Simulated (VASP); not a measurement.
# Ir: single point with HSE06

Crystal: Ir.

```
CELL_PARAMETERS angstrom
2.72696 0.00000 0.00000
-1.36348 2.36162 0.00000
0.00000 0.00000 4.36756
ATOMIC_POSITIONS crystal
Ir 0.33333 0.66667 0.75000
Ir 0.66667 0.33333 0.25000
```

This isn't the form of Ir at room conditions, which is fcc.

```
Program             : VASP 6.6.1
Task                : single point
Functional          : HSE06
Potentials or basis : VASP PAW PBE potentials, release 64 (Ir)
Cutoff              : 520 eV
k mesh              : 8 × 8 × 6
Occupations         : gaussian, width 0.05 eV
Spin                : no spin polarisation
```

* Pressure: 2.4 GPa
* Band gap on the k mesh: zero (bands 9 and 10 overlap by 3.82 eV)

Stress tensor (GPa, compression positive):
```
2.25 0.00 0.00
0.00 2.25 0.00
0.00 0.00 2.72
```

Levels at points of the mesh, in eV from the Fermi level:
| k point | band 7 | band 8 | band 9 | band 10 | band 11 | band 12 |
| --- | --- | --- | --- | --- | --- | --- |
| (0.00, 0.00, 0.00) | -3.91 | -3.19 | -3.19 | -0.91 | 0.33 | 0.33 |
| (0.50, 0.00, 0.00) | -3.55 | 0.64 | 1.09 | 1.13 | 3.33 | 5.00 |
| (0.00, 0.00, 0.50) | -4.85 | -4.85 | -0.74 | -0.74 | -0.74 | -0.74 |
| (0.50, 0.00, 0.50) | -1.19 | -1.19 | 0.97 | 0.97 | 2.28 | 2.28 |

Run time: 92 min on 1 thread of AMD EPYC 9R45 96-Core Processor (Zen 5), on a shared host, peak memory 0.25 GiB.

Caveat: the PAW data sets were made with another functional, which shifts forces and pressure a little; spin-orbit coupling is left out, which moves the levels of the heavy elements.
